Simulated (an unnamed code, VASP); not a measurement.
**Two plane-wave programs on BeSe**

File POSCAR:

```
BeSe
1.0
    2.5814836976      2.5814836976      0.0000000000
   -2.5814836976      2.5814836976      0.0000000000
    0.0730153851      0.0730153851      5.1629673952
Be Se
2 2
Direct
   -0.0014142563      0.0000000000      0.0000481459
    0.4985857437      0.5000000000      0.5000481459
    0.5014142563      0.0000000000      0.7499518541
    0.0014142563      0.5000000000      0.2499518541
```

The input INCAR.step1:

```
  PREC = Accurate
  ENCUT = 660
  ISMEAR = 0
  SIGMA = 0.02
  LREAL = False
  LASPH = True
  NELM = 120
  NBANDS = 16
  GGA = PE
  ALGO = Normal
  EDIFF = 1E-5
  LWAVE = True
  LCHARG = False
  GGA_COMPAT = False
```

INCAR.step2

```
  PREC = Accurate
  ENCUT = 660
  EDIFF = 1E-6
  ISMEAR = 0
  SIGMA = 0.02
  LREAL = False
  LASPH = True
  NELM = 120
  ALGO = Normal
  ISIF = 2
  LWAVE = False
  LCHARG = False
  METAGGA = R2SCAN
  LMIXTAU = True
  NBANDS = 16
  ISTART = 1
  GGA_COMPAT = False
```

The input KPOINTS:

```
regular mesh
0
Gamma
  6 6 6
```

Input for the unnamed code:

```yaml
crystal:
  lattice:
    - [2.5814836976, 2.5814836976, 0.0]
    - [-2.5814836976, 2.5814836976, 0.0]
    - [0.0730153851, 0.0730153851, 5.1629673952]
  atoms:
    - { symbol: Be, position: [-0.0014142563, 0.0, 4.81459e-05] }
    - { symbol: Be, position: [0.4985857437, 0.5, 0.5000481459] }
    - { symbol: Se, position: [0.5014142563, 0.0, 0.7499518541] }
    - { symbol: Se, position: [0.0014142563, 0.5, 0.2499518541] }
basis:
  ecutwfc: 500
kpoints:
  mp_grid: { grid: [6, 6, 6] }
  band_path: { path: [VBM, CBM], npoints: 2 }
hamiltonian:
  xc: r2scan
scf:
  occupations: { method: gaussian, width: 0.02 }
output:
  forces: true
  stress: true
  eigenvalues: true
checkpoint:
  read: start.run
  write: ck
  compress: false
  write_wavefunctions: false
  write_every: 100000
```

Alike in both runs: task single point; functional r2SCAN; k mesh 6 × 6 × 6; occupations gaussian, width 0.02 eV; no spin polarisation.

```csv
,VASP,unnamed code
version,VASP 6.6.1,unnamed code
potentials or method,"VASP PAW PBE potentials, release 64 (Be, Se), cutoff 660 eV","scalar-relativistic, plane waves, PAW"
valence electrons in the cell,16,36
```

|  | VASP | unnamed code | unnamed code less VASP |
| --- | --- | --- | --- |
| gap on the k mesh at the Fermi level (eV) | 3.04 | 3.04 | 0.000 |
| least direct gap on the mesh (eV) | 3.05 | 3.05 | 0.000 |
| pressure (GPa) | 0.3 | 0.0 | -0.31 |
| traceless stress, the component that is largest in VASP (GPa) | -1.00 | -1.00 | +0.002 |

VASP's potentials were made for PBE, not for r2SCAN. VASP's potentials hold 16 valence electrons a cell and the unnamed code's 36, so a difference there can come from the potentials and not from the codes.

Run times:

- unnamed code: 137 s of wall time on 1 thread (processor not recorded), started by `dft run input.yaml --threads 1 --pin off --max-ram 1331MiB --backend cpu --events-out ev --progress --plain --runs-dir out`.

Each time is that of a single run on a shared host, so it is rough. A time includes anything else that the run computed. The unnamed code was a development build. These times show the scale of the cost.
